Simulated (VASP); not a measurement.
# S (Fm-3m) in VASP: a series of runs

S is run at these levels: PBE; tasks: electric field gradients.

All numbers are computed with VASP 6.6.1; they aren't measurements. Logs are shortened: lines on timing, memory, paths and dates and some standing lists are left out, and cuts for length are marked.

## Step 1: The cell of the first run

Symmetry: Fm-3m, No. 225, cubic system. The conventional cell has a = 4.021 Å, b = 4.021 Å, c = 4.021 Å, α = 90.00°, β = 90.00°, γ = 90.00°. S (site symmetry m-3m) has 12 S at 2.84 Å within 3.7 Å.

## Step 2: Electric field gradients, PBE (volume scaled by 1.025)

Input file INCAR:

```
PREC     = Accurate       # precision mode
ENCUT    = 520            # plane-wave cutoff, eV
EDIFF    = 1E-8           # SCF threshold, eV
ISMEAR   = -1             # smearing method
SIGMA    = 0.03           # smearing width, eV
LREAL    = False          # projectors in reciprocal space
LASPH    = True           # aspherical terms in the spheres
NELM     = 80             # most SCF steps
ALGO     = Normal         # electronic algorithm
ISIF     = 2              # what is computed and relaxed
LWAVE    = False          # write WAVECAR
LCHARG   = False          # write CHGCAR
GGA      = PE             # functional
LEFG     = True         
NBANDS   = 9              # bands
```

Input file KPOINTS:

```
Automatic mesh
0
Gamma
  16 16 16
```

Input file POSCAR:

```
S
1.0
    0.0000000000      2.0104382500      2.0104382500
    2.0104382500      0.0000000000      2.0104382500
    2.0104382500      2.0104382500      0.0000000000
S
1
Direct
    0.0000000000      0.0000000000      0.0000000000
```

Potentials or basis: VASP PAW PBE potentials, release 64 (S).

The run is started by

```sh
cat potpaw_PBE.64/S/POTCAR > POTCAR
mpirun -np 1 vasp_std > vasp.out
```

OUTCAR:

```text
PREC = Accurate
   ENCUT = 520
   EDIFF = 1E-8
   ISMEAR = -1
   LREAL = False
   LASPH = True
   NELM = 80
   ISIF = 2
   GGA = PE

 ion  position               nearest neighbor table
   1  0.000  0.000  0.000-

  LATTYP: Found a face centered cubic cell.
 ALAT       =     4.0208765000

  Lattice vectors:

 A1 = (   0.0000000000,   2.0104382500,   2.0104382500)
 A2 = (   2.0104382500,   0.0000000000,   2.0104382500)
 A3 = (   2.0104382500,   2.0104382500,   0.0000000000)

Analysis of symmetry for initial positions (statically):
=====================================================================
 Subroutine PRICEL returns:
 Original cell was already a primitive cell.

 Routine SETGRP: Setting up the symmetry group for a
 face centered cubic supercell.

 Subroutine GETGRP returns: Found 48 space group operations
 (whereof 48 operations were pure point group operations)
 out of a pool of 48 trial point group operations.

The static configuration has the point symmetry O_h .

Analysis of symmetry for dynamics (positions and initial velocities):
=====================================================================
 Subroutine PRICEL returns:
 Original cell was already a primitive cell.

 Routine SETGRP: Setting up the symmetry group for a
 face centered cubic supercell.

 Subroutine GETGRP returns: Found 48 space group operations
 (whereof 48 operations were pure point group operations)
 out of a pool of 48 trial point group operations.

The dynamic configuration has the point symmetry O_h .

 Subroutine INISYM returns: Found 48 space group operations
 (whereof 48 operations are pure point group operations),
 and found     1 'primitive' translations

----------------------------------------------------------------------------------------

                                     Primitive cell

  volume of cell :      16.2518

  direct lattice vectors                    reciprocal lattice vectors
     0.000000000  2.010438250  2.010438250    -0.248701993  0.248701993  0.248701993
     2.010438250  0.000000000  2.010438250     0.248701993 -0.248701993  0.248701993
[... 121 lines left out ...]
 number of electron       5.9999999 magnetization

 Free energy of the ion-electron system (eV)
  ---------------------------------------------------
  ext. energy  EPLUGINS =         0.00000000
  ---------------------------------------------------
  free energy    TOTEN  =        -2.83350677 eV

  energy without entropy =       -2.83179451  energy(sigma->0) =       -2.83265064

 E-fermi :   7.0869     XC(G=0): -11.0518

 val. band max:        7.0712134645   @ k =  -0.4375   0.3125   0.0000
 cond. band min:       7.0884495658   @ k =  -0.3750   0.1250   0.0000
 fundamental gap:      0.0172361013
 Fermi energy:         7.0869468091

 k-point     1 :       0.0000    0.0000    0.0000
  band No.  band energies     occupation
      1      -9.3834      2.00000
      2      10.1251      0.00000
      3      10.1251      0.00000
      4      10.1251      0.00000
      5      19.1757      0.00000
      6      19.1757      0.00000
      7      19.1757      0.00000
      8      21.0506      0.00000
      9      24.3840      0.00000
[... 265 lines left out ...]
 k-point    24 :      -0.0625    0.0625    0.0000
  band No.  band energies     occupation
      1      -9.1443      2.00000
      2       9.0456      0.00000
      3       9.6206      0.00000
      4      10.1004      0.00000
      5      18.7246      0.00000
      6      19.4298      0.00000
      7      19.6885      0.00000
      8      21.8147      0.00000
      9      23.3167      0.00000

 [... further k-points ...]

------------------------ aborting loop because EDIFF is reached ----------------------------------------

  FORCE on cell =-STRESS in cart. coord.  units (eV):
  Direction    XX          YY          ZZ          XY          YZ          ZX
  --------------------------------------------------------------------------------------
  -------------------------------------------------------------------------------------
  Total       -0.2056458     -0.2056458     -0.2056458      0.0000000     -0.0000000     -0.0000000
  in kB      -20.2734761    -20.2734761    -20.2734761      0.0000000     -0.0000000     -0.0000000
  external PRESSURE =     -20.2734761 kB  Pullay stress =       0.0000000 kB

 VOLUME and BASIS-vectors are now :
 -----------------------------------------------------------------------------
  energy-cutoff  :      520.00
  volume of cell :       16.25
      direct lattice vectors                 reciprocal lattice vectors
     0.000000000  2.010438250  2.010438250    -0.248701993  0.248701993  0.248701993
     2.010438250  0.000000000  2.010438250     0.248701993 -0.248701993  0.248701993
     2.010438250  2.010438250  0.000000000     0.248701993  0.248701993 -0.248701993

 POSITION                                       TOTAL-FORCE (eV/Angst)
 -----------------------------------------------------------------------------------
      0.00000      0.00000      0.00000         0.000000     -0.000000      0.000000
 -----------------------------------------------------------------------------------
    total drift:                                0.000000      0.000000      0.000000

  FREE ENERGIE OF THE ION-ELECTRON SYSTEM (eV)
  ---------------------------------------------------
  free  energy   TOTEN  =        -2.8335067662 eV

  energy  without entropy=       -2.8317945093  energy(sigma->0) =       -2.83265064

 Electric field gradients (V/A^2)
---------------------------------------------------------------------
 ion       V_xx      V_yy      V_zz      V_xy      V_xz      V_yz
---------------------------------------------------------------------
   1      -0.000     0.000    -0.000    -0.000    -0.000    -0.000
---------------------------------------------------------------------

 Electric field gradients after diagonalization (V/A^2)
 (convention: |V_zz| > |V_xx| > |V_yy|)
----------------------------------------------------------------------
 ion       V_xx      V_yy      V_zz     asymmetry (V_yy - V_xx)/ V_zz
----------------------------------------------------------------------
   1       0.000     0.000    -0.000       0.000
----------------------------------------------------------------------

           NMR quadrupolar parameters

 Cq : quadrupolar parameter    Cq=e*Q*V_zz/h
 eta: asymmetry parameters     (V_yy - V_xx)/ V_zz
 Q  : nuclear electric quadrupole moment in mb (millibarn)
----------------------------------------------------------------------
 ion       Cq(MHz)       eta       Q (mb)
----------------------------------------------------------------------
   1      -0.000       0.000       1.000
----------------------------------------------------------------------
```

stdout:

```text
POSCAR found type information on POSCAR S
 POSCAR found :  1 types and       1 ions
 scaLAPACK will be used
 LDA part: xc-table for (Slater+PW92), standard interpolation
 POSCAR, INCAR and KPOINTS ok, starting setup
 FFT: planning ... GRIDC
 FFT: planning ... GRID_SOFT
 FFT: planning ... GRID
 WAVECAR not read
 entering main loop
ion   1
```

Wall time 13 s (1 thread of Intel Xeon Platinum 8488C (Sapphire Rapids), shared host); peak memory 0.14 GiB.

What came out:

```yaml
Free_energy: -2.8335 eV
Pressure: -2.0 GPa
Band_gap_on_the_k_mesh: zero (band 3 reaches 10.13 eV, above the bottom of band 4 at 4.66 eV)
```

Levels at points of the mesh, in eV from the Fermi level:
```csv
k point,band 1,band 2,band 3,band 4,band 5,band 6,band 7,band 8
"(0.00, 0.00, 0.00)",-16.47,3.04,3.04,3.04,12.09,12.09,12.09,13.96
"(0.50, 0.00, 0.00)",-12.54,-7.19,1.79,1.79,9.35,11.33,11.33,17.04
"(0.50, 0.50, 0.00)",-10.98,-6.23,-0.82,-0.82,5.44,6.00,21.61,22.92
```

Caveat: without QUAD_EFG the Cq values of the log hold for a quadrupole moment of 1 mb, not for the nuclei.

## Step 3: Electric field gradients, PBE (volume scaled by 1.05)

Input file INCAR:

```
SYSTEM = S
ALGO     = Normal         ! electronic algorithm
EDIFF    = 1E-8           ! SCF threshold, eV
ENCUT    = 520            ! plane-wave cutoff, eV
GGA      = PE             ! functional
ISIF     = 2              ! what is computed and relaxed
ISMEAR   = -1             ! smearing method
LASPH    = .True.         ! aspherical terms in the spheres
LCHARG   = .False.        ! write CHGCAR
LEFG     = .True.       
LREAL    = .False.        ! projectors in reciprocal space
LWAVE    = .False.        ! write WAVECAR
NBANDS   = 9              ! bands
NELM     = 100            ! most SCF steps
PREC     = Accurate       ! precision mode
SIGMA    = 0.03           ! smearing width, eV
```

Input file KPOINTS:

```
k-points
0
Gamma
  16 16 16
  0 0 0
```

Input file POSCAR:

```
S
1.0
    0.0000000000      2.0266521619      2.0266521619
    2.0266521619      0.0000000000      2.0266521619
    2.0266521619      2.0266521619      0.0000000000
S
1
Direct
    0.0000000000      0.0000000000      0.0000000000
```

Potentials or basis: VASP PAW PBE potentials, release 64 (S).

The run is started by

```sh
cat potpaw_PBE.64/S/POTCAR > POTCAR
mpirun -np 1 vasp_std > vasp.out
```

OUTCAR:

```text
SYSTEM = S
   EDIFF = 1E-8
   ENCUT = 520
   GGA = PE
   ISIF = 2
   ISMEAR = -1
   LASPH = .True.
   LREAL = .False.
   NELM = 100
   PREC = Accurate

 ion  position               nearest neighbor table
   1  0.000  0.000  0.000-

  LATTYP: Found a face centered cubic cell.
 ALAT       =     4.0533043238

  Lattice vectors:

 A1 = (   0.0000000000,   2.0266521619,   2.0266521619)
 A2 = (   2.0266521619,   0.0000000000,   2.0266521619)
 A3 = (   2.0266521619,   2.0266521619,   0.0000000000)

Analysis of symmetry for initial positions (statically):
=====================================================================
 Subroutine PRICEL returns:
 Original cell was already a primitive cell.

 Routine SETGRP: Setting up the symmetry group for a
 face centered cubic supercell.

 Subroutine GETGRP returns: Found 48 space group operations
 (whereof 48 operations were pure point group operations)
 out of a pool of 48 trial point group operations.

The static configuration has the point symmetry O_h .

Analysis of symmetry for dynamics (positions and initial velocities):
=====================================================================
 Subroutine PRICEL returns:
 Original cell was already a primitive cell.

 Routine SETGRP: Setting up the symmetry group for a
 face centered cubic supercell.

 Subroutine GETGRP returns: Found 48 space group operations
 (whereof 48 operations were pure point group operations)
 out of a pool of 48 trial point group operations.

The dynamic configuration has the point symmetry O_h .

 Subroutine INISYM returns: Found 48 space group operations
 (whereof 48 operations are pure point group operations),
 and found     1 'primitive' translations

----------------------------------------------------------------------------------------

                                     Primitive cell

  volume of cell :      16.6482

  direct lattice vectors                    reciprocal lattice vectors
     0.000000000  2.026652162  2.026652162    -0.246712292  0.246712292  0.246712292
     2.026652162  0.000000000  2.026652162     0.246712292 -0.246712292  0.246712292
     2.026652162  2.026652162  0.000000000     0.246712292  0.246712292 -0.246712292

  length of vectors
     2.866118974  2.866118974  2.866118974     0.427318225  0.427318225  0.427318225

  position of ions in fractional coordinates (direct lattice)
     0.000000000  0.000000000  0.000000000

  ion indices of the primitive-cell ions
   primitive index   ion index
                 1           1

----------------------------------------------------------------------------------------

 KPOINTS: k-points

Automatic generation of k-mesh.
 Grid dimensions read from file:
 generate k-points for:   16   16   16

 Generating k-lattice:

  Cartesian coordinates                     Fractional coordinates (reciprocal lattice)
    -0.015419518  0.015419518  0.015419518     0.062500000  0.000000000  0.000000000
[... 68 lines left out ...]
   TEBEG  =    0.0;   TEEND  =   0.0 temperature during run
   PSTRESS=    0.0 pullay stress
   NELECT =       6.0000    total number of electrons
   NUPDOWN=      -1.0000    fix difference up-down
   EMIN   =  10.00;   EMAX   =-10.00  energy-range for DOS
   EFERMI =   0.00;   METHOD = LEGACY
   ISMEAR =    -1;   SIGMA  =   0.03  broadening in eV -4-tet -1-fermi 0-gaus
   EFERMI_NEDOS =   21; number of points for ismear=-14 and -15
   IALGO  =     38    algorithm
   IMIX   =      4    mixing-type and parameters
     AMIX     =   0.40;   BMIX     =  1.00
     AMIX_MAG =   1.60;   BMIX_MAG =  1.00
  volume/ion in A,a.u.               =      16.65       112.35
  Fermi-wavevector in a.u.,A,eV,Ry     =   1.165027  2.201582 18.467027  1.357288
  Thomas-Fermi vector in A             =   2.301558
   LORBIT       =      0    0 simple, 1 ext, 2 COOP (PROOUT), +10 PAW based schemes
   GGA     = PE    functional components
   LHFCALC =     F    Hartree Fock is set to
   AEXX    =    0.0000 exact exchange contribution
   IVDW    =     0    specifies the selected vdW correction
   LEPSILON=     F    determine dielectric tensor
   LRPA    =     F    only Hartree local field effects (RPA)
 non-spin polarized calculation
  energy-cutoff  :      520.00
  volume of cell :       16.65
 maximum number of plane-waves:       464
 NGX is ok and might be reduce to    24
   NGX = 11   NGY = 11   NGZ = 11

 number of electron       6.0000001 magnetization

 Free energy of the ion-electron system (eV)
  ---------------------------------------------------
  ext. energy  EPLUGINS =         0.00000000
  ---------------------------------------------------
  free energy    TOTEN  =        -2.82653079 eV

  energy without entropy =       -2.82474144  energy(sigma->0) =       -2.82563611

 E-fermi :   6.7442     XC(G=0): -10.9368

 val. band max:        6.7406932316   @ k =  -0.3750   0.1250   0.0000
 cond. band min:       6.7560942865   @ k =  -0.3125   0.1250   0.0000
 fundamental gap:      0.0154010549
 Fermi energy:         6.7441557536

 k-point     1 :       0.0000    0.0000    0.0000
  band No.  band energies     occupation
      1      -9.4900      2.00000
      2       9.6637      0.00000
      3       9.6637      0.00000
      4       9.6637      0.00000
      5      18.8267      0.00000
      6      18.8267      0.00000
      7      18.8267      0.00000
      8      20.3510      0.00000
      9      23.9277      0.00000
[... 265 lines left out ...]
 k-point    24 :      -0.0625    0.0625    0.0000
  band No.  band energies     occupation
      1      -9.2573      2.00000
      2       8.6151      0.00000
      3       9.1862      0.00000
      4       9.6392      0.00000
      5      18.3698      0.00000
      6      19.0763      0.00000
      7      19.2989      0.00000
      8      21.1378      0.00000
      9      22.8873      0.00000

 [... further k-points ...]

------------------------ aborting loop because EDIFF is reached ----------------------------------------

  FORCE on cell =-STRESS in cart. coord.  units (eV):
  Direction    XX          YY          ZZ          XY          YZ          ZX
  --------------------------------------------------------------------------------------
  -------------------------------------------------------------------------------------
  Total       -0.3826946     -0.3826946     -0.3826946     -0.0000000      0.0000000     -0.0000000
  in kB      -36.8294525    -36.8294525    -36.8294525     -0.0000000      0.0000000     -0.0000000
  external PRESSURE =     -36.8294525 kB  Pullay stress =       0.0000000 kB

 VOLUME and BASIS-vectors are now :
 -----------------------------------------------------------------------------
  energy-cutoff  :      520.00
  volume of cell :       16.65
      direct lattice vectors                 reciprocal lattice vectors
     0.000000000  2.026652162  2.026652162    -0.246712292  0.246712292  0.246712292
     2.026652162  0.000000000  2.026652162     0.246712292 -0.246712292  0.246712292
     2.026652162  2.026652162  0.000000000     0.246712292  0.246712292 -0.246712292

 POSITION                                       TOTAL-FORCE (eV/Angst)
 -----------------------------------------------------------------------------------
      0.00000      0.00000      0.00000         0.000000      0.000000      0.000000
 -----------------------------------------------------------------------------------
    total drift:                                0.000000     -0.000000     -0.000000

  FREE ENERGIE OF THE ION-ELECTRON SYSTEM (eV)
  ---------------------------------------------------
  free  energy   TOTEN  =        -2.8265307872 eV

  energy  without entropy=       -2.8247414385  energy(sigma->0) =       -2.82563611

 Electric field gradients (V/A^2)
---------------------------------------------------------------------
 ion       V_xx      V_yy      V_zz      V_xy      V_xz      V_yz
---------------------------------------------------------------------
   1      -0.000    -0.000    -0.000    -0.000    -0.000    -0.000
---------------------------------------------------------------------

 Electric field gradients after diagonalization (V/A^2)
 (convention: |V_zz| > |V_xx| > |V_yy|)
----------------------------------------------------------------------
 ion       V_xx      V_yy      V_zz     asymmetry (V_yy - V_xx)/ V_zz
----------------------------------------------------------------------
   1       0.000     0.000    -0.000       0.000
----------------------------------------------------------------------

           NMR quadrupolar parameters

 Cq : quadrupolar parameter    Cq=e*Q*V_zz/h
 eta: asymmetry parameters     (V_yy - V_xx)/ V_zz
 Q  : nuclear electric quadrupole moment in mb (millibarn)
----------------------------------------------------------------------
 ion       Cq(MHz)       eta       Q (mb)
----------------------------------------------------------------------
   1      -0.000       0.000       1.000
----------------------------------------------------------------------
```

Run time: 15 s. Hardware: 1 thread of Intel Xeon Platinum 8488C (Sapphire Rapids), shared host; peak memory 0.14 GiB.

Results:

| Property | Result |
| --- | --- |
| Free energy | -2.8265 eV |
| Pressure | -3.7 GPa |
| Band gap on the k mesh | zero (band 3 reaches 9.66 eV, above the bottom of band 4 at 4.43 eV) |

Caveat: without QUAD_EFG the Cq values of the log hold for a quadrupole moment of 1 mb, not for the nuclei.
